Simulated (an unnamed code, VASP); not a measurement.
## Two plane-wave programs on GeSb4Te7

```
CELL_PARAMETERS angstrom
4.23399 0.00000 0.00000
-2.11700 3.66675 0.00000
0.00000 0.00000 24.07836
ATOMIC_POSITIONS crystal
Ge 0.00000 0.00000 0.50000
Sb 0.66667 0.33333 0.91661
Sb 0.33333 0.66667 0.34537
Sb 0.33333 0.66667 0.08339
Sb 0.66667 0.33333 0.65463
Te 0.33333 0.66667 0.84438
Te 0.66667 0.33333 0.15562
Te 0.00000 0.00000 0.72660
Te 0.66667 0.33333 0.42954
Te 0.33333 0.66667 0.57046
Te 0.00000 0.00000 0.00000
Te 0.00000 0.00000 0.27340
```

Change from the starting cell: equal strain along all axes, cell held, atoms relaxed: -2.0 %.

Alike in both runs: functional PBE; k mesh 12 × 12 × 2; occupations gaussian, width 0.02 eV; no spin polarisation.

The unnamed code relaxed the structure, and its values are those at the end. VASP's run is a single point on that final structure, the one shown.

```csv
,VASP,unnamed code
version,VASP 6.6.1,unnamed code
potentials or method,"VASP PAW PBE potentials, release 64 (Ge_d, Sb, Te)","scalar-relativistic, plane waves, PAW"
plane-wave cutoff (eV),500,420
valence electrons in the cell,76,186
```

The unnamed code gave:

| Quantity | Value |
| --- | --- |
| gap on the k mesh at the Fermi level (eV) | 0.21 |
| least direct gap on the mesh (eV) | 0.21 |
| pressure (GPa) | 1.9 |
| rms of the force components (eV/Å) | 0.002 |

Problem. Estimate VASP's values.

Solution. gap on the k mesh at the Fermi level (eV): 0.20; least direct gap on the mesh (eV): 0.20; pressure (GPa): 1.8; rms of the force components (eV/Å): 0.012.

VASP's potentials hold 76 valence electrons a cell and the unnamed code's 186, so a difference there can come from the potentials and not from the codes. The unnamed code's warnings: stress scf threshold loose.

Spin-orbit coupling is off throughout.

Cost of the runs:

|  | unnamed code | VASP |
| --- | --- | --- |
| wall time | 213 s | not given |
| run on | 2 threads | 1 core |
| processor | virtual AMD Turin (Zen 5) | Intel Xeon 6975P-C (Granite Rapids) |
| launch command | `dft run input.yaml --threads 2 --pin off --max-ram 5120MiB --backend cpu --events-out ev --progress --plain --runs-dir out` | `mpirun -np 1 vasp_std > vasp.out` |

Each time is that of a single run on a host shared with other jobs, which can slow it. The unnamed code's time covers its whole relaxation, of 5 steps. The unnamed code was a development build.
